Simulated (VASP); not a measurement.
# Hf4Si4O17 (a cell with a defect) in VASP: further runs

Aim: see how the results for Hf4Si4O17 (a cell with a defect) move with the level of theory and the settings. Levels: LDA, PBE. Tasks: single point.

Everything below comes from runs of VASP 6.6.1. Logs are shortened: lines on timing, memory, paths and dates and some standing lists are left out, and cuts for length are marked.

## Step 1: The cell of the first run

The cell holds a defect, 25 atoms: a = 6.647 Å, b = 6.647 Å, c = 6.015 Å, α = 90.00°, β = 90.00°, γ = 90.00°.

## Step 2: Single point, LDA

Input file INCAR:

```
PREC = Accurate ; ENCUT = 520
EDIFF = 1E-6 ; ISMEAR = -1
SIGMA = 0.01 ; LREAL = F
LASPH = T ; NELM = 120
ALGO = Normal ; ISIF = 2
LWAVE = F ; LCHARG = F
NBANDS = 97 ; GGA_COMPAT = F
```

Input file KPOINTS:

```
Automatic mesh
0
Gamma
  1 1 1
  0.25 0.25 0.25
```

Input file POSCAR:

```
Hf4Si4O17
1.0
    6.6465279248      0.0000000000      0.0000000000
    0.0000000000      6.6465279248      0.0000000000
    0.0000000000      0.0000000000      6.0147349639
Hf Si O
4 4 17
Direct
   -0.0188262674     -0.0079390418     -0.0146954042
    0.4917082550      0.5061261978      0.4948817056
   -0.0091602519      0.5051516476      0.2467058553
    0.4844930441      0.0004461017      0.7449083033
   -0.0041067929      0.4993062275      0.7456668740
    0.4822624796      0.0026021075      0.2432969462
   -0.0066498164     -0.0056013098      0.4997754952
    0.4910688022      0.5046098603     -0.0054993400
   -0.0073561471      0.8201589983      0.3083460154
    0.4897052683      0.3185758274      0.8144328601
    0.1815010965      0.5292213196      0.5711296154
    0.6613973356     -0.0049219685      0.0544881974
    0.2977913535      0.0008588296      0.0636221512
    0.8127398516      0.4968843117      0.5618962724
    0.0893785876      0.2076203067      0.3809109101
    0.4988965404      0.6859625144      0.8106854548
    0.3059883028      0.5110220239      0.1743217729
    0.8068394264      0.0007253362      0.6763373708
   -0.0223319306      0.6782939836      0.9320879750
    0.4815570074      0.1871308686      0.4260667807
    0.0051297887      0.3119254165      0.9214928145
    0.4921531833      0.8205868026      0.4261650244
    0.1723131029     -0.0303664648      0.6866308735
    0.6726342503      0.5083738122      0.1781478219
    0.8819786197      0.1723467719      0.2772805049
```

Potentials or basis: VASP PAW LDA potentials, release 64 (Hf_pv, Si, O).

The run is started by

```
cat potpaw_LDA.64/Hf_pv/POTCAR potpaw_LDA.64/Si/POTCAR potpaw_LDA.64/O/POTCAR > POTCAR
mpirun -np 1 vasp_std > vasp.out
```

OUTCAR:

```text
PREC = Accurate
   ENCUT = 520
   EDIFF = 1E-6
   ISMEAR = -1
   LREAL = F
   LASPH = T
   NELM = 120
   ISIF = 2

 ion  position               nearest neighbor table
   1  0.981  0.992  0.985-  19 2.11  13 2.16  12 2.17  21 2.17  18 2.19  23 2.21  25 2.23   9 2.26
                            15 2.87   7 2.92   7 3.10   3 3.60   4 3.60   4 3.64   3 3.76
   2  0.492  0.506  0.495-  11 2.12  22 2.13  20 2.16  14 2.17  16 2.24  24 2.25  17 2.29  10 2.29
                             8 3.01   8 3.01   4 3.61   3 3.64   3 3.65   4 3.68
   3  0.991  0.505  0.247-   9 2.13  17 2.14  24 2.15  19 2.22  15 2.23  14 2.24  11 2.33  25 2.33
                            21 2.34   5 3.00   5 3.01   1 3.60   2 3.64   2 3.65   1 3.76
   4  0.484  0.000  0.745-  23 2.11  16 2.13  10 2.16  18 2.18  12 2.20  22 2.26  13 2.28  20 2.28
                             6 3.00   6 3.02   1 3.60   2 3.61   1 3.64   2 3.68
   5  0.996  0.499  0.746-  11 1.63  21 1.64  19 1.64  14 1.64   3 3.00   3 3.01
   6  0.482  0.003  0.243-  13 1.63  22 1.64  12 1.65  20 1.65   4 3.00   4 3.02
   7  0.993  0.994  0.500-  18 1.63   9 1.63  23 1.64  15 1.71  25 1.93   1 2.92   1 3.10
   8  0.491  0.505  0.995-  24 1.64  16 1.64  17 1.64  10 1.64   2 3.01   2 3.01
   9  0.993  0.820  0.308-   7 1.63   3 2.13   1 2.26
  10  0.490  0.319  0.814-   8 1.64   4 2.16   2 2.29
  11  0.182  0.529  0.571-   5 1.63   2 2.12   3 2.33
  12  0.661  0.995  0.054-   6 1.65   1 2.17   4 2.20
  13  0.298  0.001  0.064-   6 1.63   1 2.16   4 2.28
  14  0.813  0.497  0.562-   5 1.64   2 2.17   3 2.24
  15  0.089  0.208  0.381-  25 1.53   7 1.71   3 2.23   1 2.87
  16  0.499  0.686  0.811-   8 1.64   4 2.13   2 2.24
  17  0.306  0.511  0.174-   8 1.64   3 2.14   2 2.29
  18  0.807  0.001  0.676-   7 1.63   4 2.18   1 2.19
  19  0.978  0.678  0.932-   5 1.64   1 2.11   3 2.22
  20  0.482  0.187  0.426-   6 1.65   2 2.16   4 2.28
  21  0.005  0.312  0.921-   5 1.64   1 2.17   3 2.34
  22  0.492  0.821  0.426-   6 1.64   2 2.13   4 2.26
  23  0.172  0.970  0.687-   7 1.64   4 2.11   1 2.21
  24  0.673  0.508  0.178-   8 1.64   3 2.15   2 2.25
  25  0.882  0.172  0.277-  15 1.53   7 1.93   1 2.23   3 2.33

  LATTYP: Found a simple tetragonal cell.
 ALAT       =     6.6465279248
 C/A-ratio  =     0.9049439094

  Lattice vectors:

 A1 = (   6.6465279248,   0.0000000000,   0.0000000000)
 A2 = (   0.0000000000,   6.6465279248,   0.0000000000)
 A3 = (   0.0000000000,   0.0000000000,   6.0147349639)

Analysis of symmetry for initial positions (statically):
=====================================================================
 Subroutine PRICEL returns:
 Original cell was already a primitive cell.

 Routine SETGRP: Setting up the symmetry group for a
 simple tetragonal supercell.

 Subroutine GETGRP returns: Found  1 space group operations
 (whereof  1 operations were pure point group operations)
 out of a pool of 16 trial point group operations.

The static configuration has the point symmetry C_1 .

Analysis of symmetry for dynamics (positions and initial velocities):
=====================================================================
 Subroutine PRICEL returns:
 Original cell was already a primitive cell.

 Routine SETGRP: Setting up the symmetry group for a
 simple tetragonal supercell.

 Subroutine GETGRP returns: Found  1 space group operations
 (whereof  1 operations were pure point group operations)
 out of a pool of 16 trial point group operations.

The dynamic configuration has the point symmetry C_1 .

 Subroutine INISYM returns: Found  1 space group operations
 (whereof  1 operations are pure point group operations),
 and found     1 'primitive' translations

----------------------------------------------------------------------------------------

                                     Primitive cell

  volume of cell :     265.7089

  direct lattice vectors                    reciprocal lattice vectors
     6.646527925  0.000000000  0.000000000     0.150454495  0.000000000  0.000000000
     0.000000000  6.646527925  0.000000000     0.000000000  0.150454495  0.000000000
     0.000000000  0.000000000  6.014734964     0.000000000  0.000000000  0.166258365

  length of vectors
     6.646527925  6.646527925  6.014734964     0.150454495  0.150454495  0.166258365

  position of ions in fractional coordinates (direct lattice)
     0.981173733  0.992060958  0.985304596
     0.491708255  0.506126198  0.494881706
     0.990839748  0.505151648  0.246705855
     0.484493044  0.000446102  0.744908303
     0.995893207  0.499306227  0.745666874
     0.482262480  0.002602108  0.243296946
[... 17 lines left out ...]
     0.672634250  0.508373812  0.178147822
     0.881978620  0.172346772  0.277280505

  ion indices of the primitive-cell ions
   primitive index   ion index
                 1           1
                 2           2
                 3           3
                 4           4
                 5           5
                 6           6
[... 17 lines left out ...]
                24          24
                25          25

----------------------------------------------------------------------------------------

 KPOINTS: Automatic mesh

Automatic generation of k-mesh.
 Grid dimensions read from file:
 generate k-points for:    1    1    1

 Generating k-lattice:

  Cartesian coordinates                     Fractional coordinates (reciprocal lattice)
     0.150454495  0.000000000  0.000000000     1.000000000  0.000000000  0.000000000
     0.000000000  0.150454495  0.000000000     0.000000000  1.000000000  0.000000000
     0.000000000  0.000000000  0.166258365     0.000000000  0.000000000  1.000000000

  Length of vectors
     0.150454495  0.150454495  0.166258365

  Shift w.r.t. Gamma in fractional coordinates (k-lattice)
     0.250000000  0.250000000  0.250000000

 Subroutine IBZKPT returns following result:
 ===========================================

 Found      4 irreducible k-points:

 Following reciprocal coordinates:
            Coordinates               Weight
  0.250000  0.250000  0.250000      2.000000
 -0.250000  0.250000  0.250000      2.000000
 -0.250000 -0.250000  0.250000      2.000000
  0.250000 -0.250000  0.250000      2.000000
   k-points           NKPTS =      4   k-points in BZ     NKDIM =      4   number of bands    NBANDS=     97
   number of dos      NEDOS =    301   number of ions     NIONS =     25
   total plane-waves  NPLWV = 120000
   dimension x,y,z NGX =    50 NGY =   50 NGZ =   48
   dimension x,y,z NGXF=   100 NGYF=  100 NGZF=   96
   ions per type =               4   4  17
   NGX,Y,Z   is equivalent  to a cutoff of  12.51, 12.51, 13.27 a.u.
   NGXF,Y,Z  is equivalent  to a cutoff of  25.01, 25.01, 26.53 a.u.
 SYSTEM =  unknown system
   PREC   = accura    normal or accurate (medium, high low for compatibility)
   ISTART =      0    job   : 0-new  1-cont  2-samecut
   ICHARG =      2    charge: 1-file 2-atom 10-const
   ISPIN  =      1    spin polarized calculation?
   LNONCOLLINEAR =      F non collinear calculations
   LSORBIT =      F    spin-orbit coupling
   LASPH  =      T    aspherical Exc in radial PAW
   ENCUT  =  520.0 eV  38.22 Ry    6.18 a.u.  12.36 12.36 11.18*2*pi/ulx,y,z
   NELM   =    120;   NELMIN=  2; NELMDL= -5     # of ELM steps
   EDIFF  = 0.1E-05   stopping-criterion for ELM
   LREAL  =      F    real-space projection
   EDIFFG = 0.1E-04   stopping-criterion for IOM
   NSW    =      0    number of steps for IOM
   IBRION =     -1    ionic relax: 0-MD 1-quasi-New 2-CG
   NFREE  =      0    steps in history (QN), initial steepest desc. (CG)
   ISIF   =      2    stress and relaxation
   ISYM   =      2    0-nonsym 1-usesym 2-fastsym
   POTIM  = 0.5000    time-step for ionic-motion
   TEBEG  =    0.0;   TEEND  =   0.0 temperature during run
   PSTRESS=    0.0 pullay stress
   NELECT =     158.0000    total number of electrons
   NUPDOWN=      -1.0000    fix difference up-down
   EMIN   =  10.00;   EMAX   =-10.00  energy-range for DOS
   EFERMI =   0.00;   METHOD = LEGACY
   ISMEAR =    -1;   SIGMA  =   0.01  broadening in eV -4-tet -1-fermi 0-gaus
   EFERMI_NEDOS =   21; number of points for ismear=-14 and -15
   IALGO  =     38    algorithm
   IMIX   =      4    mixing-type and parameters
     AMIX     =   0.40;   BMIX     =  1.00
     AMIX_MAG =   1.60;   BMIX_MAG =  1.00
  volume/ion in A,a.u.               =      10.63        71.72
  Fermi-wavevector in a.u.,A,eV,Ry     =   1.376655  2.601501 25.785478  1.895179
  Thomas-Fermi vector in A             =   2.501880
   LORBIT       =      0    0 simple, 1 ext, 2 COOP (PROOUT), +10 PAW based schemes
   GGA     = CA    functional components
   LHFCALC =     F    Hartree Fock is set to
   AEXX    =    0.0000 exact exchange contribution
   IVDW    =     0    specifies the selected vdW correction
   LEPSILON=     F    determine dielectric tensor
   LRPA    =     F    only Hartree local field effects (RPA)
 non-spin polarized calculation
  energy-cutoff  :      520.00
  volume of cell :      265.71
 maximum number of plane-waves:      7149
 NGX is ok and might be reduce to    50
   NGX = 25   NGY = 25   NGZ = 23

 number of electron     157.9999976 magnetization

 Free energy of the ion-electron system (eV)
  ---------------------------------------------------
  ext. energy  EPLUGINS =         0.00000000
  ---------------------------------------------------
  free energy    TOTEN  =      -241.07308098 eV

  energy without entropy =     -241.07308098  energy(sigma->0) =     -241.07308098

 E-fermi :   3.4696     XC(G=0): -11.6420

 val. band max:        3.1479290763   @ k =  -0.2500  -0.2500   0.2500
 cond. band min:       6.8117095852   @ k =  -0.2500  -0.2500   0.2500
 fundamental gap:      3.6637805088
 Fermi energy:         3.4695986735

 k-point     1 :       0.2500    0.2500    0.2500
  band No.  band energies     occupation
      1     -26.3709      2.00000
      2     -26.2449      2.00000
      3     -26.1996      2.00000
      4     -26.1093      2.00000
      5     -26.0832      2.00000
      6     -26.0495      2.00000
[... 83 lines left out ...]
     90       9.9174      0.00000
     91       9.9847      0.00000

 k-point     2 :      -0.2500    0.2500    0.2500
  band No.  band energies     occupation
      1     -26.3708      2.00000
      2     -26.2454      2.00000
      3     -26.1990      2.00000
      4     -26.1084      2.00000
      5     -26.0840      2.00000
      6     -26.0511      2.00000
[... 83 lines left out ...]
     90       9.7339      0.00000
     91       9.9574      0.00000

 k-point     3 :      -0.2500   -0.2500    0.2500
  band No.  band energies     occupation
      1     -26.3706      2.00000
      2     -26.2450      2.00000
      3     -26.1999      2.00000
      4     -26.1090      2.00000
      5     -26.0837      2.00000
      6     -26.0487      2.00000
[... 83 lines left out ...]
     90       9.8844      0.00000
     91      10.0481      0.00000

 k-point     4 :       0.2500   -0.2500    0.2500
  band No.  band energies     occupation
      1     -26.3705      2.00000
      2     -26.2459      2.00000
      3     -26.1988      2.00000
      4     -26.1077      2.00000
      5     -26.0841      2.00000
      6     -26.0516      2.00000
[... 83 lines left out ...]
     90       9.9120      0.00000
     91      10.0003      0.00000
 [bands above 91 left out]

------------------------ aborting loop because EDIFF is reached ----------------------------------------

  FORCE on cell =-STRESS in cart. coord.  units (eV):
  Direction    XX          YY          ZZ          XY          YZ          ZX
  --------------------------------------------------------------------------------------
  -------------------------------------------------------------------------------------
  Total      -17.7899205    -15.7522518    -15.6276302      0.7552395      0.3557265      2.3319607
  in kB     -107.2700359    -94.9832587    -94.2318128      4.5539590      2.1449673     14.0613055
  external PRESSURE =     -98.8283691 kB  Pullay stress =       0.0000000 kB

 VOLUME and BASIS-vectors are now :
 -----------------------------------------------------------------------------
  energy-cutoff  :      520.00
  volume of cell :      265.71
      direct lattice vectors                 reciprocal lattice vectors
     6.646527925  0.000000000  0.000000000     0.150454495  0.000000000  0.000000000
     0.000000000  6.646527925  0.000000000     0.000000000  0.150454495  0.000000000
     0.000000000  0.000000000  6.014734964     0.000000000  0.000000000  0.166258365

 POSITION                                       TOTAL-FORCE (eV/Angst)
 -----------------------------------------------------------------------------------
      6.52140      6.59376      5.92635         0.015047     -0.049621     -0.035705
      3.26815      3.36398      2.97658         0.007411      0.008277     -0.009619
      6.58564      3.35750      1.48387        -0.062977      0.050163      0.011757
      3.22020      0.00297      4.48043        -0.009678     -0.032935      0.034110
      6.61923      3.31865      4.48499        -0.020165      0.051797      0.005858
      3.20537      0.01729      1.46337        -0.001954      0.004130      0.014420
[... 17 lines left out ...]
      4.47068      3.37892      1.07151         0.033983     -0.010204      0.215078
      5.86210      1.14551      1.66777         0.336623     -0.024521     -0.210303
 -----------------------------------------------------------------------------------
    total drift:                                0.000955     -0.001832      0.000586

  FREE ENERGIE OF THE ION-ELECTRON SYSTEM (eV)
  ---------------------------------------------------
  free  energy   TOTEN  =      -241.0730809770 eV

  energy  without entropy=     -241.0730809770  energy(sigma->0) =     -241.07308098
```

It took 2.5 min on 1 thread of Intel Xeon (Emerald Rapids), shared host; peak memory 0.3 GiB.

What came out:

- Free energy: -241.0731 eV
- Pressure: -9.9 GPa
- Largest force: 0.398 eV/Å
- Band gap on the k mesh: 3.66 eV

Forces in eV/Å, atoms in the order of the input:
```
Hf   0.015 -0.050 -0.036
Hf   0.007  0.008 -0.010
Hf  -0.063  0.050  0.012
Hf  -0.010 -0.033  0.034
Si  -0.020  0.052  0.006
Si  -0.002  0.004  0.014
Si   0.041 -0.040  0.034
Si   0.029 -0.009  0.026
O   -0.018 -0.091 -0.185
O   -0.027 -0.051 -0.198
O    0.118 -0.112 -0.228
O    0.056  0.020 -0.184
O   -0.066 -0.015 -0.207
O   -0.008 -0.010 -0.239
O   -0.330  0.155 -0.147
O   -0.043  0.066 -0.249
O   -0.055 -0.021  0.233
O   -0.001  0.001  0.255
O    0.067  0.071  0.238
O   -0.003  0.043  0.183
O   -0.060 -0.053  0.200
O   -0.015 -0.045  0.243
O    0.017  0.093  0.201
O    0.034 -0.010  0.215
O    0.337 -0.025 -0.210
```

Caveat: spin-orbit coupling is left out, which moves the levels of the heavy elements.

(Part 1 of 2 ends here.)
